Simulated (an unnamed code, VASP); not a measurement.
ReP2: VASP beside the unnamed code

```
CELL_PARAMETERS angstrom
3.80161 0.00000 0.00000
0.00000 3.80161 0.00000
0.00000 0.00000 5.37629
ATOMIC_POSITIONS crystal
Re 0.00000 0.00000 0.00000
P 0.50000 0.00000 0.25000
P 0.00000 0.50000 0.75000
```

Change from the starting cell: ordered vacancies on the cation sites of zinc blende (P-4m2, No. 115).

Alike in both runs: task relaxation of cell and atoms; functional PBE; k mesh 4 × 4 × 4; occupations gaussian, width 0.1 eV; no spin polarisation.

|  | VASP | unnamed code |
| --- | --- | --- |
| version | VASP 6.6.1 | unnamed code |
| potentials or method | VASP PAW PBE potentials, release 64 (Re, P), cutoff 600 eV | scalar-relativistic, plane waves, PAW |
| valence electrons in the cell | 17 | 25 |

The unnamed code gave:

```
gap on the k mesh at the Fermi level, each at its own relaxed structure (eV) : none
relaxed volume (Å³/atom)                                                     : 17.41
relaxed cell length with the largest relative difference (Å)                 : 5.407
```

Question: Which values does VASP return?

Answer: gap on the k mesh at the Fermi level, each at its own relaxed structure (eV): none; relaxed volume (Å³/atom): 17.55; relaxed cell length with the largest relative difference (Å): 5.429.

A gap of «none» marks a metal or a gap that the smearing closes. VASP's potentials hold 17 valence electrons a cell and the unnamed code's 25, so a difference there can come from the potentials and not from the codes.

The k mesh is coarse, so the values compare programs but aren't converged. Spin-orbit coupling is off throughout. Noted on VASP's run: the volume moved by over 15 %.

How long it took:

|  | VASP | unnamed code |
| --- | --- | --- |
| wall time | not given | 20 s |
| run on | 1 core | 1 thread |
| processor | Intel Xeon 6975P-C | Arm Neoverse V2 |
| launch command | `mpirun -np 1 vasp_std > vasp.out` | `dft run input.yaml --threads 1 --pin off --max-ram 2048MiB --backend cpu --events-out ev --progress --plain --runs-dir out` |

Each run was timed once on a host shared with other jobs, which can slow it. The unnamed code's time covers its whole relaxation, of 10 steps. The unnamed code was a development build. These times show the scale of the cost.
